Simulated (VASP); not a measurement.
# Al2O3 (P1) in VASP: single point with r2SCAN

Aim: the single point of Al2O3 with r2SCAN.

All numbers are computed with VASP 6.6.1; they aren't measurements. Logs are shortened: lines on timing, memory, paths and dates and some standing lists are left out, and cuts for length are marked.

**1. The cell of the first run**

The typed cell holds 20 atoms: a = 4.759 Å, b = 4.759 Å, c = 11.015 Å, α = 65.77°, β = 52.78°, γ = 60.00°.

**2. Single point, r2SCAN**

Input file POSCAR:

```
Al2O3
1.0
   -4.7591429030      0.0000000000      0.0000000000
   -2.3795714515     -4.1215386542      0.0000000000
   -6.6628000642     -1.3738462181      8.6632716240
Al O
8 12
Direct
   -0.2448506544      0.0740417150      0.3543248549
   -0.1948506544      0.5740417150      0.8543248549
    0.1322406544      0.1759582850      0.0485751451
    0.1822406544      0.6759582850      0.5485751451
    0.1572406544      0.4259582850      0.2985751451
    0.2072406544      0.9259582850      0.7985751451
   -0.2198506544      0.3240417150      0.6043248549
    0.7301493456      0.8240417150      0.1043248549
   -0.3126904984      0.6250000000      0.7014500000
    0.6373095016      0.1250000000      0.2014500000
    0.3000804984      0.3186145016      0.7014500000
    0.2500804984      0.8186145016      0.2014500000
   -0.0063050000      0.9313854984      0.7014500000
   -0.0563050000      0.4313854984      0.2014500000
   -0.6749195016      0.8750000000      0.9514500000
    0.2750804984      0.3750000000      0.4514500000
   -0.2876904984      0.1813854984      0.9514500000
   -0.3376904984      0.6813854984      0.4514500000
    0.0186950000      0.5686145016      0.9514500000
   -0.0313050000      0.0686145016      0.4514500000
```

Input file INCAR.step1:

```
SYSTEM = Al2O3
PREC     = Accurate       ! precision mode
ENCUT    = 660            ! plane-wave cutoff, eV
ISMEAR   = 0              ! smearing method
SIGMA    = 0.05           ! smearing width, eV
LREAL    = .FALSE.        ! projectors in reciprocal space
LASPH    = .TRUE.         ! aspherical terms in the spheres
NELM     = 120            ! most SCF steps
NBANDS   = 64             ! bands
GGA      = PE             ! functional
ALGO     = Normal         ! electronic algorithm
EDIFF    = 1E-5           ! SCF threshold, eV
LWAVE    = .TRUE.         ! write WAVECAR
LCHARG   = .FALSE.        ! write CHGCAR
GGA_COMPAT= .FALSE.
```

Input file INCAR.step2:

```
SYSTEM = Al2O3
PREC     = Accurate       ! precision mode
ENCUT    = 660            ! plane-wave cutoff, eV
EDIFF    = 1E-6           ! SCF threshold, eV
ISMEAR   = 0              ! smearing method
SIGMA    = 0.05           ! smearing width, eV
LREAL    = .FALSE.        ! projectors in reciprocal space
LASPH    = .TRUE.         ! aspherical terms in the spheres
NELM     = 120            ! most SCF steps
ALGO     = Normal         ! electronic algorithm
ISIF     = 2              ! what is computed and relaxed
LWAVE    = .FALSE.        ! write WAVECAR
LCHARG   = .FALSE.        ! write CHGCAR
METAGGA  = R2SCAN         ! meta-GGA
LMIXTAU  = .TRUE.       
NBANDS   = 64             ! bands
ISTART   = 1            
GGA_COMPAT= .FALSE.
```

Input file KPOINTS:

```
Automatic mesh
0
G
  6 6 3
  0 0 0
```

Potentials or basis: VASP PAW PBE potentials, release 64 (Al, O).

Started as:

```console
> cat potpaw_PBE.64/Al/POTCAR potpaw_PBE.64/O/POTCAR > POTCAR
> cp INCAR.step1 INCAR
> mpirun -np 1 vasp_std > vasp.out
> cp INCAR.step2 INCAR
> mpirun -np 1 vasp_std > vasp.out
```

OUTCAR:

```text
SYSTEM = Al2O3
   PREC = Accurate
   ENCUT = 660
   EDIFF = 1E-6
   ISMEAR = 0
   LREAL = .FALSE.
   LASPH = .TRUE.
   NELM = 120
   ISIF = 2
   METAGGA = R2SCAN
   ISTART = 1

 ion  position               nearest neighbor table
   1  0.755  0.074  0.354-  18 1.86  16 1.86  20 1.86  10 1.97  12 1.97  14 1.97   3 2.65   5 2.79
                             5 2.79   5 2.79   4 3.22   4 3.22   4 3.22
   2  0.805  0.574  0.854-  17 1.86  15 1.86  19 1.86   9 1.97  11 1.97  13 1.97   4 2.65   6 2.79
                             6 2.79   6 2.79   3 2.89   8 3.19   3 3.26
   3  0.132  0.176  0.049-  15 1.67  19 1.73  14 1.97  12 1.97  10 1.97  17 2.29   1 2.65   8 2.79
                             8 2.79   8 2.79   2 2.89   6 3.19   2 3.26
   4  0.182  0.676  0.549-  18 1.86  20 1.86  16 1.86  13 1.97  11 1.97   9 1.97   2 2.65   7 2.79
                             7 2.79   7 2.79   1 3.22   1 3.22   1 3.22
   5  0.157  0.426  0.299-  12 1.86  10 1.86  14 1.86  16 1.97  18 1.97  20 1.97   7 2.65   1 2.79
                             1 2.79   1 2.79   8 3.22   8 3.22   8 3.22
   6  0.207  0.926  0.799-  11 1.86   9 1.86  13 1.86  15 1.97  17 1.97  19 1.97   8 2.69   2 2.79
                             2 2.79   2 2.79   3 3.19   7 3.22   7 3.22   7 3.22
   7  0.780  0.324  0.604-  11 1.86  13 1.86   9 1.86  20 1.97  18 1.97  16 1.97   5 2.65   4 2.79
                             4 2.79   4 2.79   6 3.22   6 3.22   6 3.22
   8  0.730  0.824  0.104-  19 1.85  17 1.85  12 1.86  14 1.86  10 1.86  15 2.34   6 2.69   3 2.79
                             3 2.79   3 2.79   2 3.19   5 3.22   5 3.22   5 3.22
   9  0.687  0.625  0.701-   6 1.86   7 1.86   2 1.97   4 1.97
  10  0.637  0.125  0.201-   5 1.86   8 1.86   1 1.97   3 1.97
  11  0.300  0.319  0.701-   6 1.86   7 1.86   2 1.97   4 1.97
  12  0.250  0.819  0.201-   5 1.86   8 1.86   1 1.97   3 1.97
  13  0.994  0.931  0.701-   7 1.86   6 1.86   4 1.97   2 1.97
  14  0.944  0.431  0.201-   8 1.86   5 1.86   3 1.97   1 1.97
  15  0.325  0.875  0.951-   3 1.67   2 1.86   6 1.97   8 2.34
  16  0.275  0.375  0.451-   1 1.86   4 1.86   5 1.97   7 1.97
  17  0.712  0.181  0.951-   8 1.85   2 1.86   6 1.97   3 2.29
  18  0.662  0.681  0.451-   1 1.86   4 1.86   5 1.97   7 1.97
  19  0.019  0.569  0.951-   3 1.73   8 1.85   2 1.86   6 1.97
  20  0.969  0.069  0.451-   4 1.86   1 1.86   7 1.97   5 1.97

  LATTYP: Found a triclinic cell.
 ALAT       =     8.2430773084
 B/A-ratio  =     0.5773502692
 C/A-ratio  =     1.2188767130
 COS(alpha) =     0.0236837025
 COS(beta)  =     0.2734758403
 COS(gamma) =     0.8660254038

  Lattice vectors:

 A1 = (   0.0000000000,  -8.2430773084,   0.0000000000)
 A2 = (  -2.3795714515,  -4.1215386542,   0.0000000000)
 A3 = (   4.2832286127,  -2.7476924361,  -8.6632716240)

Analysis of symmetry for initial positions (statically):
=====================================================================
 Subroutine PRICEL returns:
 Original cell was already a primitive cell.

 Routine SETGRP: Setting up the symmetry group for a
 triclinic supercell.
[... 170 lines left out ...]
   ISMEAR =     0;   SIGMA  =   0.05  broadening in eV -4-tet -1-fermi 0-gaus
   EFERMI_NEDOS =   21; number of points for ismear=-14 and -15
   IALGO  =     38    algorithm
   IMIX   =      4    mixing-type and parameters
     AMIX     =   0.40;   BMIX     =  1.00
     AMIX_MAG =   1.60;   BMIX_MAG =  1.00
  volume/ion in A,a.u.               =       8.50        57.34
  Fermi-wavevector in a.u.,A,eV,Ry     =   1.353345  2.557451 24.919655  1.831543
  Thomas-Fermi vector in A             =   2.480608
   LORBIT       =      0    0 simple, 1 ext, 2 COOP (PROOUT), +10 PAW based schemes
   METAGGA = R2SCAN    functional components
   LHFCALC =     F    Hartree Fock is set to
   AEXX    =    0.0000 exact exchange contribution
   IVDW    =     0    specifies the selected vdW correction
   LEPSILON=     F    determine dielectric tensor
   LRPA    =     F    only Hartree local field effects (RPA)
 non-spin polarized calculation
 Gauss-broadening in eV      SIGMA  =   0.05
  energy-cutoff  :      660.00
  volume of cell :      169.93
 maximum number of plane-waves:      6564
   NGX = 19   NGY = 19   NGZ = 47

 number of electron      95.9999999 magnetization

 Free energy of the ion-electron system (eV)
  ---------------------------------------------------
  ext. energy  EPLUGINS =         0.00000000
  ---------------------------------------------------
  free energy    TOTEN  =      -191.18167038 eV

  energy without entropy =     -191.18167038  energy(sigma->0) =     -191.18167038

 E-fermi :   6.3139     XC(G=0): -12.2199

 val. band max:        6.0543203248   @ k =   0.0000   0.0000   0.0000
 cond. band min:      12.7409899935   @ k =   0.0000   0.0000   0.0000
 fundamental gap:      6.6866696687
 Fermi energy:         6.3138528923

 k-point     1 :       0.0000    0.0000    0.0000
  band No.  band energies     occupation
      1     -14.5533      2.00000
      2     -13.6487      2.00000
      3     -13.4864      2.00000
      4     -12.4927      2.00000
      5     -11.9985      2.00000
      6     -11.9145      2.00000
[... 1501 lines left out ...]
     59      18.2034      0.00000
     60      18.3681      0.00000

 [... further k-points ...]

 [bands above 60 left out]

------------------------ aborting loop because EDIFF is reached ----------------------------------------

  FORCE on cell =-STRESS in cart. coord.  units (eV):
  Direction    XX          YY          ZZ          XY          YZ          ZX
  --------------------------------------------------------------------------------------
  -------------------------------------------------------------------------------------
  Total        1.4230752      2.1191588      4.6187001      0.1746108     -0.4042555     -7.4635061
  in kB       13.4174005     19.9803934     43.5472057      1.6463105     -3.8115044    -70.3693311
  external PRESSURE =      25.6483332 kB  Pullay stress =       0.0000000 kB

 VOLUME and BASIS-vectors are now :
 -----------------------------------------------------------------------------
  energy-cutoff  :      660.00
  volume of cell :      169.93
      direct lattice vectors                 reciprocal lattice vectors
    -4.759142903  0.000000000  0.000000000    -0.210121869  0.121313917 -0.142363461
    -2.379571451 -4.121538654  0.000000000     0.000000000 -0.242627835 -0.038476611
    -6.662800064 -1.373846218  8.663271624     0.000000000  0.000000000  0.115429833

 POSITION                                       TOTAL-FORCE (eV/Angst)
 -----------------------------------------------------------------------------------
     -6.13085     -0.79195      3.06961        -0.025712     -0.061696      0.067103
    -10.88999     -3.53965      7.40125         1.175524     -0.147764     -0.360393
     -1.37170     -0.79195      0.42082        -2.318523     -0.454777      2.473105
     -6.13085     -3.53965      4.75246         0.017224     -0.024599      0.065212
     -3.75128     -2.16580      2.58664         0.112262      0.035003      0.074208
     -8.51042     -4.91349      6.91827        -0.256847     -0.297410      0.151326
[... 12 lines left out ...]
     -7.78135     -3.65071      8.24267         2.057211     -0.896759     -1.486938
     -7.78135     -0.90302      3.91103        -0.031468     -0.005473      0.000564
 -----------------------------------------------------------------------------------
    total drift:                               -0.000393     -0.000112     -0.001063

  FREE ENERGIE OF THE ION-ELECTRON SYSTEM (eV)
  ---------------------------------------------------
  free  energy   TOTEN  =      -191.1816703764 eV

  energy  without entropy=     -191.1816703764  energy(sigma->0) =     -191.18167038
```

OSZICAR.step1:

```text
N       E                     dE             d eps       ncg     rms          rms(c)
DAV:   1     0.577353982062E+03    0.57735E+03   -0.58705E+04  7168   0.174E+03
DAV:   2    -0.128978667796E+03   -0.70633E+03   -0.68553E+03  8712   0.340E+02
DAV:   3    -0.164414704856E+03   -0.35436E+02   -0.35283E+02  8792   0.789E+01
DAV:   4    -0.164772750727E+03   -0.35805E+00   -0.35734E+00  8688   0.883E+00
DAV:   5    -0.164777669796E+03   -0.49191E-02   -0.49173E-02  8544   0.102E+00    0.252E+01
DAV:   6    -0.148105830514E+03    0.16672E+02   -0.65770E+01  8512   0.316E+01    0.872E+00
DAV:   7    -0.148146076578E+03   -0.40246E-01   -0.16433E+00  8328   0.493E+00    0.476E+00
DAV:   8    -0.148163688815E+03   -0.17612E-01   -0.13107E-01  8672   0.213E+00    0.140E+00
DAV:   9    -0.148178021129E+03   -0.14332E-01   -0.42740E-02  8368   0.105E+00    0.386E-01
DAV:  10    -0.148179599798E+03   -0.15787E-02   -0.37990E-03  8680   0.291E-01    0.205E-01
DAV:  11    -0.148179693269E+03   -0.93471E-04   -0.12450E-03  8640   0.222E-01    0.885E-02
DAV:  12    -0.148179754190E+03   -0.60921E-04   -0.21631E-04  8288   0.822E-02    0.174E-02
DAV:  13    -0.148179754294E+03   -0.10440E-06   -0.59592E-05  8360   0.426E-02
   1 F= -.14817975E+03 E0= -.14817975E+03  d E =-.155743E-13
```

Wall time 1.7 h (1 thread of Intel Xeon 8259CL, shared host); peak memory 0.81 GiB.

What came out:

* Free energy: -191.1817 eV
* Pressure: 2.6 GPa
* Largest force: 3.420 eV/Å
* Band gap on the k mesh: 6.69 eV

Forces in eV/Å, atoms in the order of the input:
```
Al  -0.026 -0.062  0.067
Al   1.176 -0.148 -0.360
Al  -2.319 -0.455  2.473
Al   0.017 -0.025  0.065
Al   0.112  0.035  0.074
Al  -0.257 -0.297  0.151
Al  -0.046  0.017  0.040
Al  -0.663 -0.371  1.003
O    0.081 -0.011 -0.018
O   -0.679 -0.019  0.213
O   -0.068 -0.101 -0.027
O   -0.776 -0.084  0.035
O   -0.041  0.131 -0.050
O   -0.503  0.136  0.542
O    1.186  1.985 -2.192
O    0.024 -0.001 -0.025
O    0.795  0.166 -0.447
O   -0.039  0.006 -0.057
O    2.057 -0.897 -1.487
O   -0.031 -0.005  0.001
```

Levels at points of the mesh, in eV from the valence-band top:
| k point | band 46 | band 47 | band 48 | band 49 | band 50 | band 51 |
| --- | --- | --- | --- | --- | --- | --- |
| (0.00, 0.00, 0.00) | -0.41 | -0.24 | 0.00 | 6.69 | 9.01 | 9.32 |
| (0.50, 0.00, 0.00) | -0.66 | -0.47 | -0.30 | 9.76 | 9.88 | 10.10 |
| (0.00, 0.50, 0.00) | -0.64 | -0.47 | -0.29 | 9.57 | 9.71 | 10.10 |
| (0.50, 0.50, 0.00) | -0.71 | -0.55 | -0.29 | 9.33 | 9.80 | 9.95 |

Caveat: the PAW data sets were made with another functional, which shifts forces and pressure a little; an odd mesh through Γ misses points on the zone boundary, where band edges can lie.
